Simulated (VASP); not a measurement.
Write the native input for VASP 6.6.1 that does the following.

```yaml
Task: single point
Functional: PBE
Potentials_or_basis: VASP PAW PBE potentials, release 64 (F)
Cutoff: 520 eV
k_mesh: 16 × 16 × 16
Occupations: fermi-dirac, width 0.05 eV
Spin: no spin polarisation
Dipole_correction: no
Further_INCAR_settings: ALGO = Normal; EDIFF = 1e-07; NBANDS = 14
```

The structure of F lies in POSCAR:

```
F
1.0
    0.0000000000      2.4207238285      2.4207238285
    2.4207238285      0.0000000000      2.4207238285
    2.4207238285      2.4207238285      0.0000000000
F
2
Direct
    0.0000000000      0.0000000000      0.0000000000
    0.2500000000      0.2500000000      0.2500000000
```

This cell differs from its parent crystal: volume scaled by 0.98.

The input as run:

INCAR

```
PREC     = Accurate       # precision mode
ENCUT    = 520            # plane-wave cutoff, eV
EDIFF    = 1E-7           # SCF threshold, eV
ISMEAR   = -1             # smearing method
SIGMA    = 0.05           # smearing width, eV
LREAL    = F              # projectors in reciprocal space
LASPH    = T              # aspherical terms in the spheres
NELM     = 80             # most SCF steps
ALGO     = Normal         # electronic algorithm
ISIF     = 2              # what is computed and relaxed
LWAVE    = F              # write WAVECAR
LCHARG   = F              # write CHGCAR
GGA      = PE             # functional
NBANDS   = 14             # bands
```

KPOINTS

```
Automatic mesh
0
Gamma
  16 16 16
```

Potentials or basis: VASP PAW PBE potentials, release 64 (F).

The run is started by

```bash
$ cat potpaw_PBE.64/F/POTCAR > POTCAR
$ mpirun -np 1 vasp_std > vasp.out
```

It gave:

The pressure is 0.3 GPa and the band gap on the k mesh is zero (band 7 reaches -4.52 eV, above the bottom of band 8 at -5.52 eV).

Wall time 44 s on 1 thread of AMD EPYC 7R43 64-Core Processor (Zen 3), on a shared host, peak memory 0.14 GiB.
